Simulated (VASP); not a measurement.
# AlB3As4 (P-43m) in VASP: further runs

Runs on AlB3As4. Level: PBE. Tasks: single point, relaxation of cell and atoms.

Everything below comes from runs of VASP 6.6.1. Logs are shortened: lines on timing, memory, paths and dates and some standing lists are left out, and cuts for length are marked.

**1. The cell of the first run**

Symmetry: P-43m, No. 215, cubic system. Conventional cell: a = 5.066 Å, b = 5.066 Å, c = 5.066 Å, α = 90.00°, β = 90.00°, γ = 90.00°. Within 3.1 Å of Al (site symmetry -43m) lie 4 As at 2.34 Å. Within 2.8 Å of B (site symmetry -42m) lie 4 As at 2.15 Å. As (site symmetry 3m) has 3 B at 2.15 Å and 1 Al at 2.34 Å within 2.8 Å.

**2. Single point, PBE**

Input file INCAR:

```
SYSTEM = AlB3As4
PREC = Accurate
ENCUT = 500
EDIFF = 1E-6
ISMEAR = 0
SIGMA = 0.02
LREAL = .FALSE.
LASPH = .TRUE.
NELM = 120
ALGO = Normal
ISIF = 2
LWAVE = .FALSE.
LCHARG = .TRUE.
GGA = PE
LELF = .TRUE.
LVHAR = .TRUE.
NBANDS = 26
GGA_COMPAT = .FALSE.
```

Input file KPOINTS:

```
regular mesh
0
G
  6 6 6
  0 0 0
```

Input file POSCAR:

```
AlB3As4
1.0
    5.0664697581      0.0000000000      0.0000000000
    0.0000000000      5.0664697581      0.0000000000
    0.0000000000      0.0000000000      5.0664697581
Al B As
1 3 4
Direct
    0.5000000000      0.5000000000      0.5000000000
    0.0000000000      0.0000000000      0.5000000000
    0.0000000000      0.5000000000      0.0000000000
    0.5000000000      0.0000000000      0.0000000000
    0.7664056601      0.7664056601      0.7664056601
    0.7664056601      0.2335943399      0.2335943399
    0.2335943399      0.7664056601      0.2335943399
    0.2335943399      0.2335943399      0.7664056601
```

Potentials or basis: VASP PAW PBE potentials, release 64 (Al, B, As).

Started as:

```console
$ cat potpaw_PBE.64/Al/POTCAR potpaw_PBE.64/B/POTCAR potpaw_PBE.64/As/POTCAR > POTCAR
$ mpirun -np 1 vasp_std > vasp.out
```

OUTCAR:

```text
SYSTEM = AlB3As4
   PREC = Accurate
   ENCUT = 500
   EDIFF = 1E-6
   ISMEAR = 0
   LREAL = .FALSE.
   LASPH = .TRUE.
   NELM = 120
   ISIF = 2
   GGA = PE

 ion  position               nearest neighbor table
   1  0.500  0.500  0.500-   5 2.34   6 2.34   7 2.34   8 2.34
   2  0.000  0.000  0.500-   5 2.15   6 2.15   7 2.15   8 2.15
   3  0.000  0.500  0.000-   5 2.15   6 2.15   7 2.15   8 2.15
   4  0.500  0.000  0.000-   5 2.15   6 2.15   7 2.15   8 2.15
   5  0.766  0.766  0.766-   2 2.15   3 2.15   4 2.15   1 2.34
   6  0.766  0.234  0.234-   2 2.15   3 2.15   4 2.15   1 2.34
   7  0.234  0.766  0.234-   2 2.15   3 2.15   4 2.15   1 2.34
   8  0.234  0.234  0.766-   2 2.15   3 2.15   4 2.15   1 2.34

  LATTYP: Found a simple cubic cell.
 ALAT       =     5.0664697581

  Lattice vectors:

 A1 = (   5.0664697581,   0.0000000000,   0.0000000000)
 A2 = (   0.0000000000,   5.0664697581,   0.0000000000)
 A3 = (   0.0000000000,   0.0000000000,   5.0664697581)

Analysis of symmetry for initial positions (statically):
=====================================================================
 Subroutine PRICEL returns:
 Original cell was already a primitive cell.

 Routine SETGRP: Setting up the symmetry group for a
 simple cubic supercell.

 Subroutine GETGRP returns: Found 24 space group operations
 (whereof 24 operations were pure point group operations)
 out of a pool of 48 trial point group operations.

The static configuration has the point symmetry T_d .

Analysis of symmetry for dynamics (positions and initial velocities):
=====================================================================
 Subroutine PRICEL returns:
 Original cell was already a primitive cell.

 Routine SETGRP: Setting up the symmetry group for a
 simple cubic supercell.

 Subroutine GETGRP returns: Found 24 space group operations
 (whereof 24 operations were pure point group operations)
 out of a pool of 48 trial point group operations.

The dynamic configuration has the point symmetry T_d .

 Subroutine INISYM returns: Found 24 space group operations
 (whereof 24 operations are pure point group operations),
 and found     1 'primitive' translations

----------------------------------------------------------------------------------------

                                     Primitive cell

  volume of cell :     130.0518

  direct lattice vectors                    reciprocal lattice vectors
     5.066469758  0.000000000  0.000000000     0.197376092  0.000000000  0.000000000
     0.000000000  5.066469758  0.000000000     0.000000000  0.197376092  0.000000000
[... 101 lines left out ...]
   TEBEG  =    0.0;   TEEND  =   0.0 temperature during run
   PSTRESS=    0.0 pullay stress
   NELECT =      32.0000    total number of electrons
   NUPDOWN=      -1.0000    fix difference up-down
   EMIN   =  10.00;   EMAX   =-10.00  energy-range for DOS
   EFERMI =   0.00;   METHOD = LEGACY
   ISMEAR =     0;   SIGMA  =   0.02  broadening in eV -4-tet -1-fermi 0-gaus
   EFERMI_NEDOS =   21; number of points for ismear=-14 and -15
   IALGO  =     38    algorithm
   IMIX   =      4    mixing-type and parameters
     AMIX     =   0.40;   BMIX     =  1.00
     AMIX_MAG =   1.60;   BMIX_MAG =  1.00
  volume/ion in A,a.u.               =      16.26       109.70
  Fermi-wavevector in a.u.,A,eV,Ry     =   1.025855  1.938585 14.318482  1.052379
  Thomas-Fermi vector in A             =   2.159717
   LORBIT       =      0    0 simple, 1 ext, 2 COOP (PROOUT), +10 PAW based schemes
   GGA     = PE    functional components
   LHFCALC =     F    Hartree Fock is set to
   AEXX    =    0.0000 exact exchange contribution
   IVDW    =     0    specifies the selected vdW correction
   LEPSILON=     F    determine dielectric tensor
   LRPA    =     F    only Hartree local field effects (RPA)
 non-spin polarized calculation
 Gauss-broadening in eV      SIGMA  =   0.02
  energy-cutoff  :      500.00
  volume of cell :      130.05
 maximum number of plane-waves:      3362
 NGX is ok and might be reduce to    40

 number of electron      31.9999997 magnetization

 Free energy of the ion-electron system (eV)
  ---------------------------------------------------
  ext. energy  EPLUGINS =         0.00000000
  ---------------------------------------------------
  free energy    TOTEN  =       -41.95505412 eV

  energy without entropy =      -41.95505412  energy(sigma->0) =      -41.95505412

 E-fermi :   5.4762     XC(G=0):  -9.9885

 val. band max:        5.3709156380   @ k =   0.0000   0.0000   0.0000
 cond. band min:       6.1993593197   @ k =   0.0000   0.0000   0.0000
 fundamental gap:      0.8284436817
 Fermi energy:         5.4762279757

 k-point     1 :       0.0000    0.0000    0.0000
  band No.  band energies     occupation
      1      -8.9748      2.00000
      2      -5.5695      2.00000
      3      -5.5695      2.00000
      4      -5.5695      2.00000
      5      -2.8476      2.00000
      6      -2.8476      2.00000
[... 569 lines left out ...]
     25       9.7750      0.00000
     26       9.8777      0.00000

------------------------ aborting loop because EDIFF is reached ----------------------------------------

  FORCE on cell =-STRESS in cart. coord.  units (eV):
  Direction    XX          YY          ZZ          XY          YZ          ZX
  --------------------------------------------------------------------------------------
  -------------------------------------------------------------------------------------
  Total        0.3074492      0.3074492      0.3074492      0.0000000      0.0000000      0.0000000
  in kB        3.7876299      3.7876299      3.7876299      0.0000000      0.0000000      0.0000000
  external PRESSURE =       3.7876299 kB  Pullay stress =       0.0000000 kB

 VOLUME and BASIS-vectors are now :
 -----------------------------------------------------------------------------
  energy-cutoff  :      500.00
  volume of cell :      130.05
      direct lattice vectors                 reciprocal lattice vectors
     5.066469758  0.000000000  0.000000000     0.197376092  0.000000000  0.000000000
     0.000000000  5.066469758  0.000000000     0.000000000  0.197376092  0.000000000
     0.000000000  0.000000000  5.066469758     0.000000000  0.000000000  0.197376092

 POSITION                                       TOTAL-FORCE (eV/Angst)
 -----------------------------------------------------------------------------------
      2.53323      2.53323      2.53323         0.000000     -0.000000      0.000000
      0.00000      0.00000      2.53323         0.000000     -0.000000      0.000000
      0.00000      2.53323      0.00000         0.000000     -0.000000      0.000000
      2.53323      0.00000      0.00000         0.000000     -0.000000      0.000000
      3.88297      3.88297      3.88297        -0.002031     -0.002031     -0.002031
      3.88297      1.18350      1.18350        -0.002031      0.002031      0.002031
      1.18350      3.88297      1.18350         0.002031     -0.002031      0.002031
      1.18350      1.18350      3.88297         0.002031      0.002031     -0.002031
 -----------------------------------------------------------------------------------
    total drift:                                0.000000      0.000000      0.000000

  FREE ENERGIE OF THE ION-ELECTRON SYSTEM (eV)
  ---------------------------------------------------
  free  energy   TOTEN  =       -41.9550541192 eV

  energy  without entropy=      -41.9550541192  energy(sigma->0) =      -41.95505412
```

Wall time 74 s (1 thread of AMD EPYC (Zen 4), shared host); peak memory 0.23 GiB.

Results:

| Item | Value |
| --- | --- |
| Free energy | -41.9551 eV |
| Pressure | 0.4 GPa |
| Largest force | 0.004 eV/Å |
| Band gap on the k mesh | 0.83 eV |

Forces in eV/Å, atoms in the order of the input:
```
Al   0.000  0.000  0.000
B    0.000  0.000  0.000
B    0.000  0.000  0.000
B    0.000  0.000  0.000
As  -0.002 -0.002 -0.002
As  -0.002  0.002  0.002
As   0.002 -0.002  0.002
As   0.002  0.002 -0.002
```

Levels at points of the mesh, in eV from the valence-band top:
```
           k point  band 14  band 15  band 16  band 17  band 18  band 19
(0.00, 0.00, 0.00)     0.00     0.00     0.00     0.83     1.05     1.05
(0.50, 0.00, 0.00)    -2.92    -1.74    -1.74     1.34     1.63     3.14
(0.50, 0.50, 0.00)    -1.97    -1.27    -1.27     2.52     2.52     3.20
(0.50, 0.50, 0.50)    -0.98    -0.98    -0.98     1.36     1.36     1.36
```

**3. Relaxation of cell and atoms, PBE**

This run uses another cell than the first one, of 16.78 Å³/atom.

Input file INCAR:

```
SYSTEM = AlB3As4
PREC     = Accurate       ! precision mode
ENCUT    = 500            ! plane-wave cutoff, eV
EDIFF    = 1E-7           ! SCF threshold, eV
ISMEAR   = 0              ! smearing method
SIGMA    = 0.1            ! smearing width, eV
LREAL    = .FALSE.        ! projectors in reciprocal space
LASPH    = .TRUE.         ! aspherical terms in the spheres
NELM     = 120            ! most SCF steps
ALGO     = Normal         ! electronic algorithm
ISIF     = 3              ! what is computed and relaxed
LWAVE    = .FALSE.        ! write WAVECAR
LCHARG   = .FALSE.        ! write CHGCAR
GGA      = PE             ! functional
IBRION   = 2              ! ionic algorithm
NSW      = 90             ! ionic steps
EDIFFG   = -0.04          ! ionic threshold
GGA_COMPAT= .FALSE.      
NELMIN   = 4
```

Input file KPOINTS:

```
regular mesh
0
G
  4 4 4
  0 0 0
```

Input file POSCAR:

```
AlB3As4
1.0
    5.1204681100      0.0000000000      0.0000000000
    0.0000000000      5.1204681100      0.0000000000
    0.0000000000      0.0000000000      5.1204681100
Al B As
1 3 4
Direct
    0.5000000000      0.5000000000      0.5000000000
    0.0000000000      0.0000000000      0.5000000000
    0.0000000000      0.5000000000      0.0000000000
    0.5000000000      0.0000000000      0.0000000000
    0.7500000000      0.7500000000      0.7500000000
    0.7500000000      0.2500000000      0.2500000000
    0.2500000000      0.7500000000      0.2500000000
    0.2500000000      0.2500000000      0.7500000000
```

Potentials or basis: VASP PAW PBE potentials, release 64 (Al, B, As).

Started as:

```console
$ cat potpaw_PBE.64/Al/POTCAR potpaw_PBE.64/B/POTCAR potpaw_PBE.64/As/POTCAR > POTCAR
$ mpirun -np 1 vasp_std > vasp.out
```

It took 2.7 min on 1 thread of Intel Xeon 8481C, shared host; peak memory 0.26 GiB.

The run converged. Its results:

- Free energy: -41.9405 eV
- Relaxed volume: 16.32 Å³/atom
- Relaxed cell: a = 5.073 Å, b = 5.073 Å, c = 5.073 Å, α = 90.00°, β = 90.00°, γ = 90.00°
- Space group after relaxing (to 0.1 Å): P-43m (No. 215)
- Energy gained by relaxing: 137.7 meV/atom
- Ionic steps: 7
- Pressure after relaxing: 0.0 GPa
- Band gap on the k mesh: 0.83 eV

Step by step:
```
step  energy change (eV)  largest force (eV/Å)  pressure (GPa)  volume (Å³)
   1              0.0000                3.8604            0.08       134.25
   2             -0.9745                1.0299           -3.14       134.41
   3             -1.0659                0.0039           -2.89       134.38
   4             -1.0939                0.0909            1.36       128.85
   5             -1.1013                0.0598           -0.04       130.54
   6             -1.1013                0.0584           -0.10       130.62
   7             -1.1016                0.0111           -0.04       130.58
```

Final structure:
```cif
data_structure
_symmetry_space_group_name_H-M 'P 1'
_symmetry_Int_Tables_number 1
_cell_length_a 5.0733
_cell_length_b 5.0733
_cell_length_c 5.0733
_cell_angle_alpha 90.000
_cell_angle_beta 90.000
_cell_angle_gamma 90.000
_cell_volume 130.58
loop_
_atom_site_label
_atom_site_type_symbol
_atom_site_fract_x
_atom_site_fract_y
_atom_site_fract_z
_atom_site_occupancy
Al1 Al 0.50000 0.50000 0.50000 1
B1 B 0.00000 0.00000 0.50000 1
B2 B 0.00000 0.50000 0.00000 1
B3 B 0.50000 0.00000 0.00000 1
As1 As 0.76628 0.76628 0.76628 1
As2 As 0.76628 0.23372 0.23372 1
As3 As 0.23372 0.76628 0.23372 1
As4 As 0.23372 0.23372 0.76628 1
```

Levels at points of the mesh, in eV from the valence-band top:
| k point | band 12 | band 13 | band 14 | band 15 | band 16 | band 17 | band 18 | band 19 | band 20 | band 21 |
| --- | --- | --- | --- | --- | --- | --- | --- | --- | --- | --- |
| (0.00, 0.00, 0.00) | -3.58 | -3.58 | 0.00 | 0.00 | 0.00 | 0.83 | 1.06 | 1.06 | 1.06 | 1.40 |
| (0.50, 0.00, 0.00) | -3.68 | -2.90 | -2.90 | -1.73 | -1.73 | 1.34 | 1.63 | 3.14 | 4.19 | 4.75 |
| (0.50, 0.50, 0.00) | -4.11 | -2.59 | -1.95 | -1.27 | -1.27 | 2.51 | 2.51 | 3.21 | 3.36 | 5.06 |
| (0.50, 0.50, 0.50) | -1.87 | -1.87 | -0.98 | -0.98 | -0.98 | 1.34 | 1.34 | 1.34 | 3.42 | 4.06 |

A k mesh can miss the band edges.

**4. Single point, PBE**

Input file INCAR:

```
SYSTEM = AlB3As4
  PREC = Accurate
  ENCUT = 500
  EDIFF = 1E-6
  ISMEAR = 0
  SIGMA = 0.1
  LREAL = .False.
  LASPH = .True.
  NELM = 120
  ALGO = Normal
  ISIF = 2
  LWAVE = .False.
  LCHARG = .True.
  GGA = PE
  LELF = .True.
  LVHAR = .True.
  NBANDS = 26
  GGA_COMPAT = .False.
```

Input file KPOINTS:

```
Automatic mesh
0
Gamma
  4 4 4
  0 0 0
```

Input file POSCAR:

```
AlB3As4
1.0
    5.0654638222      0.0000000000      0.0000000000
    0.0000000000      5.0654638222      0.0000000000
    0.0000000000      0.0000000000      5.0654638222
Al B As
1 3 4
Direct
    0.5000000000      0.5000000000      0.5000000000
    0.0000000000      0.0000000000      0.5000000000
    0.0000000000      0.5000000000      0.0000000000
    0.5000000000      0.0000000000      0.0000000000
    0.7664606517      0.7664606517      0.7664606517
    0.7664606517      0.2335393483      0.2335393483
    0.2335393483      0.7664606517      0.2335393483
    0.2335393483      0.2335393483      0.7664606517
```

Started as:

```console
$ cat potpaw_PBE.64/Al/POTCAR potpaw_PBE.64/B/POTCAR potpaw_PBE.64/As/POTCAR > POTCAR
$ mpirun -np 1 vasp_std > vasp.out
```

It took 39 s on 1 thread of Intel Xeon 8481C, shared host; peak memory 0.24 GiB.

It converged, with:

| Item | Value |
| --- | --- |
| Free energy | -41.9392 eV |
| Pressure | 0.4 GPa |
| Largest force | 0.021 eV/Å |
| Band gap on the k mesh | 0.82 eV |

Forces in eV/Å, atoms in the order of the input:
```
Al   0.000  0.000  0.000
B    0.000  0.000  0.000
B    0.000  0.000  0.000
B    0.000  0.000  0.000
As  -0.012 -0.012 -0.012
As  -0.012  0.012  0.012
As   0.012 -0.012  0.012
As   0.012  0.012 -0.012
```

Levels at points of the mesh, in eV from the valence-band top:
```csv
k point,band 14,band 15,band 16,band 17,band 18,band 19
"(0.00, 0.00, 0.00)",0.00,0.00,0.00,0.82,1.05,1.05
"(0.50, 0.00, 0.00)",-2.93,-1.74,-1.74,1.34,1.62,3.14
"(0.50, 0.50, 0.00)",-1.97,-1.28,-1.28,2.52,2.52,3.20
"(0.50, 0.50, 0.50)",-0.98,-0.98,-0.98,1.36,1.36,1.36
```

A k mesh can miss the band edges.

**5. Single point, PBE**

This run uses another cell than the first one, of 16.78 Å³/atom.

Input file INCAR:

```
SYSTEM = AlB3As4
PREC = Accurate
ENCUT = 500
EDIFF = 1E-6
ISMEAR = 0
SIGMA = 0.1
LREAL = .False.
LASPH = .True.
NELM = 120
ALGO = Normal
ISIF = 2
LWAVE = .False.
LCHARG = .False.
GGA = PE
NBANDS = 26
GGA_COMPAT = .False.
```

Input file KPOINTS:

```
regular mesh
0
Gamma
  4 4 4
  0 0 0
```

Input file POSCAR:

```
AlB3As4
1.0
    5.1204681100      0.0000000000      0.0000000000
    0.0000000000      5.1204681100      0.0000000000
    0.0000000000      0.0000000000      5.1204681100
Al B As
1 3 4
Direct
    0.5000000000      0.5000000000      0.5000000000
    0.0000000000      0.0000000000      0.5000000000
    0.0000000000      0.5000000000      0.0000000000
    0.5000000000      0.0000000000      0.0000000000
    0.7500000000      0.7500000000      0.7500000000
    0.7500000000      0.2500000000      0.2500000000
    0.2500000000      0.7500000000      0.2500000000
    0.2500000000      0.2500000000      0.7500000000
```

Started as:

```console
$ cat potpaw_PBE.64/Al/POTCAR potpaw_PBE.64/B/POTCAR potpaw_PBE.64/As/POTCAR > POTCAR
$ mpirun -np 1 vasp_std > vasp.out
```

It took 30 s on 1 thread of Intel Xeon 8481C, shared host; peak memory 0.24 GiB.

Results (log left out):

```
Free energy            : -40.8389 eV
Pressure               : 0.1 GPa
Band gap on the k mesh : 1.17 eV
```

Levels at points of the mesh, in eV from the valence-band top:
| k point | band 12 | band 13 | band 14 | band 15 | band 16 | band 17 | band 18 | band 19 | band 20 | band 21 |
| --- | --- | --- | --- | --- | --- | --- | --- | --- | --- | --- |
| (0.00, 0.00, 0.00) | -3.09 | -3.09 | 0.00 | 0.00 | 0.00 | 1.17 | 1.17 | 1.61 | 1.61 | 1.61 |
| (0.50, 0.00, 0.00) | -3.45 | -2.17 | -2.17 | -1.91 | -1.91 | 1.67 | 1.78 | 3.76 | 4.09 | 4.68 |
| (0.50, 0.50, 0.00) | -3.96 | -1.67 | -1.50 | -1.31 | -1.31 | 2.99 | 2.99 | 3.06 | 3.33 | 5.06 |
| (0.50, 0.50, 0.50) | -1.46 | -1.46 | -1.17 | -1.17 | -1.17 | 1.53 | 1.53 | 1.53 | 3.81 | 3.81 |

A k mesh can miss the band edges.

**6. Summary**

| task | cell | k mesh | smearing | gap on the mesh (eV) | pressure (GPa) |
| --- | --- | --- | --- | --- | --- |
| single point | a = 5.066 Å, 8 atoms, atomic positions A | 6 × 6 × 6 | gaussian 0.02 eV | 0.83 | 0.4 |
| relaxation of cell and atoms | relaxed from a = 5.120 Å, 8 atoms, atomic positions B | 4 × 4 × 4 | gaussian 0.1 eV | 0.83 | 0.0 |
| single point | a = 5.065 Å, 8 atoms, atomic positions A | 4 × 4 × 4 | gaussian 0.1 eV | 0.82 | 0.4 |
| single point | a = 5.120 Å, 8 atoms, atomic positions B | 4 × 4 × 4 | gaussian 0.1 eV | 1.17 | 0.1 |

Alike in all rows: level PBE; potentials or basis VASP PAW PBE potentials, release 64 (Al, B, As); no spin polarisation; cutoff (eV) 500.

Total energies depend on the potentials used, so only differences within one code and one set of settings carry meaning.
